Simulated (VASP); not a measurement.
A run of VASP 6.6.1 is set up as follows.

File INCAR:

```
SYSTEM = MnS
PREC = Accurate ; ENCUT = 520
EDIFF = 1E-6 ; ISMEAR = 0
SIGMA = 0.05 ; LREAL = .False.
LASPH = .True. ; NELM = 150
ALGO = Normal ; ISIF = 2
LWAVE = .False. ; LCHARG = .False.
ISPIN = 2 ; MAGMOM = 4.85 -4.85 0 0
LORBIT = 11 ; LMAXMIX = 4
LDAU = .True. ; LDAUTYPE = 2
LDAUL = 2 -1 ; LDAUU = 3.9 0
LDAUJ = 0 0 ; LDAUPRINT = 1
GGA = PE ; NBANDS = 31
```

The input KPOINTS:

```
regular mesh
0
Gamma
  8 8 8
  0 0 0
```

File POSCAR:

```
MnS
1.0
   -2.5864045817     -2.5864045817      5.1944414333
   -5.1944414333     -2.5864045817      2.5864045817
   -2.5864045817     -5.1944414333      2.5864045817
Mn S
2 2
Direct
    0.0000000000      0.0000000000      0.0000000000
    0.5000000000      0.5000000000      0.5000000000
    1.2499999969     -0.7500000031     -0.7500000031
    1.7500000031     -0.2499999969     -0.2499999969
```

Potentials or basis: VASP PAW PBE potentials, release 64 (Mn_pv, S).

Command:

```sh
$ cat potpaw_PBE.64/Mn_pv/POTCAR potpaw_PBE.64/S/POTCAR > POTCAR
$ mpirun -np 1 vasp_std > vasp.out
```

Problem. Predict the net moment.

Solution. 0.00 μB per cell.

Problem. What does it give for the pressure?

Solution. 2.7 GPa.

Problem. Estimate the band gap on the k mesh.

Solution. 2.27 eV.

Eigenvalues of the final occupation matrices:
| site | spin | trace | eigenvalues |
| --- | --- | --- | --- |
| site 1 d | 1 | 4.70 | 0.93 0.93 0.93 0.95 0.95 |
| site 1 d | 2 | 0.23 | 0.02 0.02 0.02 0.09 0.09 |
| site 2 d | 1 | 0.23 | 0.02 0.02 0.02 0.09 0.09 |
| site 2 d | 2 | 4.70 | 0.93 0.93 0.93 0.95 0.95 |

Caveat: the antiferromagnetic order is the one typed at the start, and another may lie lower. A k mesh can miss the band edges.

The PBE+U single point behind this (4 atoms in its input) took 4.3 min on one MPI rank of Intel Xeon 6975P-C (Granite Rapids). The host was shared with other jobs, which can slow a run.
